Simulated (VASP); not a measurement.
Here is a VASP 6.6.1 calculation.

INCAR

```
PREC = Accurate
ENCUT = 520
EDIFF = 1E-6
ISMEAR = 0
SIGMA = 0.15
LREAL = False
LASPH = True
NELM = 100
ALGO = Normal
ISIF = 2
LWAVE = False
LCHARG = True
GGA = PS
LELF = True
LVHAR = True
NBANDS = 16
```

KPOINTS

```
Automatic mesh
0
Gamma
  16 16 16
```

Contents of POSCAR:

```
CoSi2
1.0
    0.0000000000      2.6562539720      2.6562539720
    2.6562539720      0.0000000000      2.6562539720
    2.6562539720      2.6562539720      0.0000000000
Co Si
1 2
Direct
    0.0000000000      0.0000000000      0.0000000000
    0.2782352519      0.2217647481      0.2782352519
    0.7782352519      0.7217647481      0.7782352519
```

Potentials or basis: VASP PAW PBE potentials, release 64 (Co, Si).

Launch:

```console
$ cat potpaw_PBE.64/Co/POTCAR potpaw_PBE.64/Si/POTCAR > POTCAR
$ mpirun -np 1 vasp_std > vasp.out
```

Q: Predict the band gap on the k mesh.

A: Zero (an odd number of electrons rules out a gap without spin polarisation).

Q: Estimate the largest force.

A: 1.892 eV/Å.

Q: Predict the pressure.

A: 2.0 GPa.

Forces in eV/Å, atoms in the order of the input:
```
Co   0.000  1.892  0.000
Si   0.000 -0.946  0.000
Si   0.000 -0.946  0.000
```

Caveat: the cell differs from its parent crystal (all Si atoms moved +0.150 Å, as atom 2 along Cartesian [0 1 0]); the PAW data sets were made with another functional, which shifts forces and pressure a little; the run has no spin polarisation. Spin polarisation is off, so any magnetic state and its effect on volume and gap are missing.

The PBEsol single point behind this (3 atoms in its input) took 5.3 min (wall time) on one MPI rank of Intel Xeon 8259CL. The host was shared with other jobs.
